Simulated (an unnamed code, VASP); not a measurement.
ZnO in VASP and in the unnamed code

```
CELL_PARAMETERS angstrom
3.24931 0.00000 0.00000
-1.62465 2.81398 0.00000
0.00000 0.00000 5.20571
ATOMIC_POSITIONS crystal
Zn 0.66667 0.33333 0.00000
Zn 0.33333 0.66667 0.50000
O 0.33333 0.66667 0.87901
O 0.66667 0.33333 0.37901
```

Alike in both runs: task single point; functional PBE; k mesh 9 × 9 × 5; occupations gaussian, width 0.019 eV; no spin polarisation.

```csv
,VASP,unnamed code
version,VASP 6.6.1,unnamed code
potentials or method,"VASP PAW PBE potentials, release 64 (Zn, O_h)",unnamed-code PAW
plane-wave cutoff (eV),1340,420
valence electrons in the cell,36,36
```

|  | VASP | unnamed code | unnamed code less VASP |
| --- | --- | --- | --- |
| gap on the k mesh at the Fermi level (eV) | 0.79 | 0.80 | +0.012 |
| least direct gap on the mesh (eV) | 0.79 | 0.80 | +0.012 |
| pressure (GPa) | 5.8 | 4.9 | -0.91 |
| traceless stress, the component that is largest in VASP (GPa) | 1.16 | 1.14 | -0.026 |
| rms of the force components (eV/Å) | 0.042 | 0.040 | -0.0020 |

Atom by atom the forces differ by 0.002 eV/Å (rms over components).

Noted on the unnamed code's run: odd divisions of the mesh miss points on the zone boundary, where band edges often lie, so the gap on the mesh can be too wide.

Cost of the runs:

- unnamed code: 4.9 s of wall time on 2 threads of an Intel Xeon at 2.5 GHz (Skylake/Cascade Lake), started by `dft run input.yaml --threads 2 --pin off --max-ram 5632MiB --backend cpu --events-out ev --progress --plain --runs-dir out`.

Each time is that of a single run on a shared host, so it is rough. A run may also have computed things that aren't shown. The unnamed code was a development build.
